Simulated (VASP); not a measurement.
# VN2: single point with PBEsol

VN2:

```
V N
1.0
    -2.07706    2.07706    2.51666
     2.07706   -2.07706    2.51666
     2.07706    2.07706   -2.51666
V N
2 4
Direct
  0.25000 0.25000 0.00000
  0.75000 0.75000 0.00000
  0.11426 0.61426 0.72852
  0.61426 0.88574 0.50000
  0.88574 0.38574 0.27148
  0.38574 0.11426 0.50000
```

This cell differs from its parent crystal: strain -0.025 along x and y, +0.025 along z.

- Program: VASP 6.6.1
- Task: single point
- Functional: PBEsol
- Potentials or basis: VASP PAW PBE potentials, release 64 (V_sv, N)
- Cutoff: 520 eV
- k mesh: 16 × 16 × 16
- Occupations: gaussian, width 0.15 eV
- Spin: no spin polarisation

* Pressure: 13.2 GPa
* Largest force: 0.577 eV/Å
* Band gap on the k mesh: zero (bands 23 and 24 overlap by 0.48 eV)

Forces in eV/Å, atoms in the order of the input:
```
V    0.000  0.000  0.000
V    0.000  0.000  0.000
N    0.408  0.408  0.000
N   -0.408  0.408  0.000
N   -0.408 -0.408  0.000
N    0.408 -0.408  0.000
```

Stress tensor (GPa, compression positive):
```
21.86  0.00  0.00
 0.00 21.86  0.00
 0.00  0.00 -4.02
```

Levels at points of the mesh, in eV from the Fermi level:
```
           k point  band 20  band 21  band 22  band 23  band 24  band 25  band 26  band 27
(0.00, 0.00, 0.00)    -3.17    -2.76    -2.76    -2.47     0.81     0.81     0.95     1.26
(0.50, 0.00, 0.00)    -3.53    -3.49    -3.49     0.22     0.22     0.85     0.85     1.00
(0.50, 0.50, 0.00)    -5.09    -2.98    -2.73    -1.25     0.26     0.67     1.31     1.93
(0.50, 0.50, 0.50)    -2.64    -2.64    -0.67    -0.23     0.02     0.11     0.33     2.03
```

It took 3.5 min on 1 thread of Intel(R) Xeon(R) 6975P-C (Granite Rapids), on a shared host, peak memory 0.46 GiB.

Caveat: the cell differs from its parent crystal (strain -0.025 along x and y, +0.025 along z); the cell stands under pressure; the PAW data sets were made with another functional, which shifts forces and pressure a little; the run has no spin polarisation.
